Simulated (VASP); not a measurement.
# InP (F-43m) in VASP: vibrations by perturbation theory with PBEsol

Aim: the vibrations by perturbation theory of InP with PBEsol.

Everything below comes from runs of VASP 6.6.1. Logs are shortened: lines on timing, memory, paths and dates and some standing lists are left out, and cuts for length are marked.

### Step 1. The cell of the first run

It takes space group F-43m (No. 216, cubic). Conventional cell: a = 5.878 Å, b = 5.878 Å, c = 5.878 Å, α = 90.00°, β = 90.00°, γ = 90.00°. Within 3.4 Å of In (site symmetry -43m) lie 4 P at 2.55 Å. Within 3.4 Å of P (site symmetry -43m) lie 4 In at 2.55 Å.

### Step 2. Vibrations by perturbation theory, PBEsol

The input, INCAR:

```
  PREC = Accurate
  ENCUT = 500
  EDIFF = 1E-8
  ISMEAR = 0
  SIGMA = 0.01
  LREAL = False
  LASPH = True
  NELM = 120
  ALGO = Normal
  ISIF = 2
  LWAVE = False
  LCHARG = False
  GGA = PS
  IBRION = 8
  NSW = 1
  GGA_COMPAT = False
```

The input, KPOINTS:

```
Automatic mesh
0
Gamma
  8 8 8
```

The input, POSCAR:

```
InP
1.0
    0.0000000000      2.9390783779      2.9390783779
    2.9390783779      0.0000000000      2.9390783779
    2.9390783779      2.9390783779      0.0000000000
In P
1 1
Direct
    0.0000000000      0.0000000000      0.0000000000
    0.2500000000      0.2500000000      0.2500000000
```

Potentials or basis: VASP PAW PBE potentials, release 64 (In_d, P).

Run with:

```console
> cat potpaw_PBE.64/In_d/POTCAR potpaw_PBE.64/P/POTCAR > POTCAR
> mpirun -np 1 vasp_std > vasp.out
```

OUTCAR:

```text
PREC = Accurate
   ENCUT = 500
   EDIFF = 1E-8
   ISMEAR = 0
   LREAL = False
   LASPH = True
   NELM = 120
   ISIF = 2
   GGA = PS
   IBRION = 8
   NSW = 1

 ion  position               nearest neighbor table
   1  0.000  0.000  0.000-   2 2.55   2 2.55   2 2.55   2 2.55
   2  0.250  0.250  0.250-   1 2.55   1 2.55   1 2.55   1 2.55

  LATTYP: Found a face centered cubic cell.
 ALAT       =     5.8781567558

  Lattice vectors:

 A1 = (   0.0000000000,   2.9390783779,   2.9390783779)
 A2 = (   2.9390783779,   0.0000000000,   2.9390783779)
 A3 = (   2.9390783779,   2.9390783779,   0.0000000000)

Analysis of symmetry for initial positions (statically):
=====================================================================
 Subroutine PRICEL returns:
 Original cell was already a primitive cell.

 Routine SETGRP: Setting up the symmetry group for a
 face centered cubic supercell.

 Subroutine GETGRP returns: Found 24 space group operations
 (whereof 24 operations were pure point group operations)
 out of a pool of 48 trial point group operations.

The static configuration has the point symmetry T_d .

Analysis of symmetry for dynamics (positions and initial velocities):
=====================================================================
 Subroutine PRICEL returns:
 Original cell was already a primitive cell.

 Routine SETGRP: Setting up the symmetry group for a
 face centered cubic supercell.

 Subroutine GETGRP returns: Found 24 space group operations
 (whereof 24 operations were pure point group operations)
 out of a pool of 48 trial point group operations.

The dynamic configuration has the point symmetry T_d .

 Subroutine INISYM returns: Found 24 space group operations
 (whereof 24 operations are pure point group operations),
 and found     1 'primitive' translations

----------------------------------------------------------------------------------------

                                     Primitive cell

  volume of cell :      50.7766

  direct lattice vectors                    reciprocal lattice vectors
     0.000000000  2.939078378  2.939078378    -0.170121356  0.170121356  0.170121356
     2.939078378  0.000000000  2.939078378     0.170121356 -0.170121356  0.170121356
     2.939078378  2.939078378  0.000000000     0.170121356  0.170121356 -0.170121356

  length of vectors
     4.156484503  4.156484503  4.156484503     0.294658833  0.294658833  0.294658833

  position of ions in fractional coordinates (direct lattice)
     0.000000000  0.000000000  0.000000000
     0.250000000  0.250000000  0.250000000

  ion indices of the primitive-cell ions
   primitive index   ion index
                 1           1
                 2           2

----------------------------------------------------------------------------------------

 KPOINTS: Automatic mesh

Automatic generation of k-mesh.
 Grid dimensions read from file:
 generate k-points for:    8    8    8

 Generating k-lattice:

  Cartesian coordinates                     Fractional coordinates (reciprocal lattice)
    -0.021265170  0.021265170  0.021265170     0.125000000  0.000000000  0.000000000
     0.021265170 -0.021265170  0.021265170     0.000000000  0.125000000  0.000000000
     0.021265170  0.021265170 -0.021265170     0.000000000  0.000000000  0.125000000

  Length of vectors
     0.036832354  0.036832354  0.036832354

  Shift w.r.t. Gamma in fractional coordinates (k-lattice)
[... 83 lines left out ...]
 non-spin polarized calculation
 Gauss-broadening in eV      SIGMA  =   0.01
  energy-cutoff  :      500.00
  volume of cell :       50.78
 maximum number of plane-waves:      1308
   NGX = 15   NGY = 15   NGZ = 15

--------------------------------------- Ionic step        1  -------------------------------------------

 number of electron      18.0000005 magnetization

 Free energy of the ion-electron system (eV)
  ---------------------------------------------------
  ext. energy  EPLUGINS =         0.00000000
  ---------------------------------------------------
  free energy    TOTEN  =        -9.15472877 eV

  energy without entropy =       -9.15472877  energy(sigma->0) =       -9.15472877

 E-fermi :   5.0380     XC(G=0):  -9.4402

 val. band max:        4.9968367855   @ k =   0.0000   0.0000   0.0000
 cond. band min:       5.5644393653   @ k =   0.0000   0.0000   0.0000
 fundamental gap:      0.5676025798
 Fermi energy:         5.0379794959

 k-point     1 :       0.0000    0.0000    0.0000
  band No.  band energies     occupation
      1      -9.1354      2.00000
      2      -9.1354      2.00000
      3      -9.1354      2.00000
      4      -8.9852      2.00000
      5      -8.9852      2.00000
      6      -6.4912      2.00000
      7       4.9968      2.00000
      8       4.9968      2.00000
      9       4.9968      2.00000
     10       5.5644      0.00000
     11       9.0128      0.00000
     12       9.0128      0.00000
     13       9.0128      0.00000
[... 354 lines left out ...]
  band No.  band energies     occupation
      1      -9.2666      2.00000
      2      -9.0877      2.00000
      3      -9.0678      2.00000
      4      -8.9908      2.00000
      5      -8.9725      2.00000
      6      -4.4526      2.00000
      7      -0.5714      2.00000
      8       2.2851      2.00000
      9       3.3585      2.00000
     10       8.0745      0.00000
     11       9.0749      0.00000
     12      10.7955      0.00000
     13      12.1066      0.00000

 [... further k-points ...]

------------------------ aborting loop because EDIFF is reached ----------------------------------------

  FORCE on cell =-STRESS in cart. coord.  units (eV):
  Direction    XX          YY          ZZ          XY          YZ          ZX
  --------------------------------------------------------------------------------------
  -------------------------------------------------------------------------------------
  Total       -0.0030220     -0.0030220     -0.0030220      0.0000000     -0.0000000      0.0000000
  in kB       -0.0953548     -0.0953548     -0.0953548      0.0000000     -0.0000000      0.0000000
  external PRESSURE =      -0.0953548 kB  Pullay stress =       0.0000000 kB

 VOLUME and BASIS-vectors are now :
 -----------------------------------------------------------------------------
  energy-cutoff  :      500.00
  volume of cell :       50.78
      direct lattice vectors                 reciprocal lattice vectors
     0.000000000  2.939078378  2.939078378    -0.170121356  0.170121356  0.170121356
     2.939078378  0.000000000  2.939078378     0.170121356 -0.170121356  0.170121356
     2.939078378  2.939078378  0.000000000     0.170121356  0.170121356 -0.170121356

 POSITION                                       TOTAL-FORCE (eV/Angst)
 -----------------------------------------------------------------------------------
      0.00000      0.00000      0.00000         0.000000      0.000000      0.000000
      1.46954      1.46954      1.46954        -0.000000     -0.000000     -0.000000
 -----------------------------------------------------------------------------------
    total drift:                                0.000000      0.000000      0.000000

  FREE ENERGIE OF THE ION-ELECTRON SYSTEM (eV)
  ---------------------------------------------------
  free  energy   TOTEN  =        -9.1547287723 eV

  energy  without entropy=       -9.1547287723  energy(sigma->0) =       -9.15472877

[... ionic steps 2 to 3 ...]

--------------------------------------- Ionic step        4  -------------------------------------------

------------------------ aborting loop because EDIFF is reached ----------------------------------------

[... ionic steps 5 to 6 ...]

--------------------------------------- Ionic step        7  -------------------------------------------

 Free energy of the ion-electron system (eV)
  ---------------------------------------------------
  ---------------------------------------------------
  free energy    TOTEN  =        -0.04882445 eV

  energy without entropy =       -0.04882445

------------------------ aborting loop because EDIFF is reached ----------------------------------------

 INTERNAL STRAIN TENSOR  FOR ION    2  DIRECTION 1   (eV/Angst):
 -----------------------------------------------------------------------------
     0.01038  0.00000  0.00000
     0.00000 -0.00350 -7.59217
     0.00000 -7.59217 -0.00350

 INTERNAL STRAIN TENSOR FOR ION    2 for displacements in x,y,z  (eV/Angst):
          X           Y           Z          XY          YZ          ZX
  --------------------------------------------------------------------------------
  x    -0.00000    -0.00000    -0.00000     0.00000    -7.59217     0.00000
  y    -0.00000     0.00000    -0.00000     0.00000     0.00000    -7.59217
  z    -0.00000    -0.00000    -0.00000    -7.59217     0.00000     0.00000

 SECOND DERIVATIVES (NOT SYMMETRIZED)
 ------------------------------------
               1X          1Y          1Z          2X          2Y          2Z
  1X    -7.855668    0.000000    0.000000    7.855668    0.000000    0.000000
  1Y     0.000000   -7.855668    0.000000    0.000000    7.855668    0.000000
  1Z     0.000000    0.000000   -7.855668    0.000000    0.000000    7.855668
  2X     7.834987    0.000000    0.000000   -7.834987    0.000000    0.000000
  2Y     0.000000    7.834987    0.000000    0.000000   -7.834987    0.000000
  2Z     0.000000    0.000000    7.834987    0.000000    0.000000   -7.834987

 Eigenvectors and eigenvalues of the dynamical matrix
 ----------------------------------------------------

   1 f  =    8.862456 THz    55.684450 2PiTHz  295.619696 cm-1    36.652155 meV
             X         Y         Z           dx          dy          dz
      0.000000  0.000000  0.000000     0.000000   -0.461402   -0.000000
      1.469539  1.469539  1.469539     0.000000    0.887191    0.000000
[... 21 lines left out ...]
   6 f/i=    0.004782 THz     0.030045 2PiTHz    0.159506 cm-1     0.019776 meV
             X         Y         Z           dx          dy          dz
      0.000000  0.000000  0.000000     0.012800   -0.135009   -0.876765
      1.469539  1.469539  1.469539     0.006657   -0.070214   -0.455980

--------------------------------------------------------------------------------------------------------

 ELASTIC MODULI CONTR FROM IONIC RELAXATION (kBar)
 Direction    XX          YY          ZZ          XY          YZ          ZX
 --------------------------------------------------------------------------------
 XX          -0.0000     -0.0000     -0.0000      0.0000      0.0000      0.0000
 YY          -0.0000     -0.0000     -0.0000      0.0000      0.0000      0.0000
 ZZ          -0.0000     -0.0000     -0.0000      0.0000      0.0000      0.0000
 XY           0.0000      0.0000      0.0000   -227.8063      0.0000      0.0000
 YZ           0.0000      0.0000      0.0000      0.0000   -227.8063      0.0000
 ZX           0.0000      0.0000      0.0000      0.0000      0.0000   -227.8063
 --------------------------------------------------------------------------------
```

Wall time 3.7 min (1 thread of Intel Xeon Platinum 8259CL at 2.50GHz (Skylake/Cascade Lake), shared host); peak memory 0.3 GiB.

What came out:

- Highest phonon frequency at Γ, LO-TO splitting left out: 296 cm⁻¹

Phonon frequencies in cm⁻¹ (negative: imaginary):
| q point | frequencies |
| --- | --- |
| (0.000, 0.000, 0.000) | 0 0 0 296 296 296 |

Caveat: the PAW data sets were made with another functional, which shifts forces and pressure a little; spin-orbit coupling is left out, which moves the levels of the heavy elements.
